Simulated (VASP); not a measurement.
Crystal: BaF2.

```
Ba F
1.0
     0.00000    3.10005    3.10005
     3.10005    0.00000    3.10005
     3.10005    3.10005    0.00000
Ba F
1 2
Direct
  0.00000 0.00000 0.00000
  0.25000 0.25000 0.25000
  0.75000 0.75000 0.75000
```

| Quantity | Value |
| --- | --- |
| Program | VASP 6.6.1 |
| Task | relaxation of cell and atoms |
| Functional | PBE |
| Potentials or basis | VASP PAW PBE potentials, release 64 (Ba_sv, F_h) |
| Cutoff | 1350 eV |
| k mesh | 6 × 6 × 6 |
| Occupations | fermi-dirac, width 0.02 eV |
| Spin | no spin polarisation |

At the start: pressure 2.2 GPa; volume 19.86 Å³/atom.

Task: Where does the relaxation end?

Result: Over 3 steps the energy falls by 5.1 meV/atom and the volume is 20.61 Å³/atom (+3.8 %); space group Fm-3m (No. 225, to 0.1 Å) before and after.

Step by step:
| step | energy change (eV) | largest force (eV/Å) | pressure (GPa) | volume (Å³) |
| --- | --- | --- | --- | --- |
| 1 | 0.0000 | 0.0000 | 2.23 | 59.58 |
| 2 | -0.0152 | 0.0000 | -0.15 | 62.00 |
| 3 | -0.0152 | 0.0000 | 0.00 | 61.84 |

Final structure:
```cif
data_structure
_symmetry_space_group_name_H-M 'P 1'
_symmetry_Int_Tables_number 1
_cell_length_a 4.4386
_cell_length_b 4.4386
_cell_length_c 4.4386
_cell_angle_alpha 60.000
_cell_angle_beta 60.000
_cell_angle_gamma 60.000
_cell_volume 61.84
loop_
_atom_site_label
_atom_site_type_symbol
_atom_site_fract_x
_atom_site_fract_y
_atom_site_fract_z
_atom_site_occupancy
Ba1 Ba 0.00000 0.00000 0.00000 1
F1 F 0.25000 0.25000 0.25000 1
F2 F 0.75000 0.75000 0.75000 1
```

Cost: the PBE cell relaxation behind this (3 atoms in its input) needed 3 min (wall time) on one MPI rank of AMD EPYC 7R13 (Zen 3). Command: `mpirun -np 1 vasp_std > vasp.out`. The host was shared, so the time is rough.
